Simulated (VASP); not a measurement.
The system is Ta3Si3N.

```
CELL_PARAMETERS angstrom
4.41280 0.00000 0.00000
0.00000 4.41280 0.00000
0.00000 0.00000 4.41280
ATOMIC_POSITIONS crystal
Ta 0.00000 0.50000 0.00000
Ta 0.00000 0.00000 0.50000
Ta 0.50000 0.00000 0.00000
Si 0.50000 0.00000 0.50000
Si 0.50000 0.50000 0.00000
Si 0.00000 0.50000 0.50000
N 0.50000 0.50000 0.50000
```

The cell was generated, and may not be a known phase.

```yaml
Program: VASP 6.6.1
Task: relaxation of cell and atoms
Functional: PBE
Potentials_or_basis: VASP PAW PBE potentials, release 64 (Ta_pv, Si, N)
Cutoff: 600 eV
k_mesh: 3 × 3 × 3
Occupations: gaussian, width 0.15 eV
Spin: no spin polarisation
```

At the start: pressure 96.8 GPa; volume 12.28 Å³/atom.

Where does the relaxation end?

Over 5 steps the energy falls by 1182.3 meV/atom and the volume is 17.47 Å³/atom (+42.3 %); space group Pm-3m (No. 221, to 0.1 Å) before and after.

Step by step:
```tsv
step	energy change (eV)	largest force (eV/Å)	pressure (GPa)	volume (Å³)
1	0.0000	0.0000	96.83	85.93
2	3.2999	0.0000	-24.31	215.16
3	-8.1645	0.0000	-5.93	128.12
4	-8.2643	0.0000	-2.02	124.15
5	-8.2760	0.0000	0.05	122.28
```

Final structure:
```
CELL_PARAMETERS angstrom
4.96353 0.00000 0.00000
0.00000 4.96353 0.00000
0.00000 0.00000 4.96353
ATOMIC_POSITIONS crystal
Ta 0.00000 0.50000 0.00000
Ta 0.00000 0.00000 0.50000
Ta 0.50000 0.00000 0.00000
Si 0.50000 0.00000 0.50000
Si 0.50000 0.50000 0.00000
Si 0.00000 0.50000 0.50000
N 0.50000 0.50000 0.50000
```

Caveat: the k points lie up to 0.42 Å⁻¹ apart in the final cell; the volume moved by over 15 % at a fixed basis, so the end points are rough.

Cost: the PBE cell relaxation behind this (7 atoms in its input) took 2.6 min of wall time on one MPI rank of Intel Xeon 8481C. Command: `mpirun -np 1 vasp_std > vasp.out`. The host was shared with other jobs, which can slow a run.
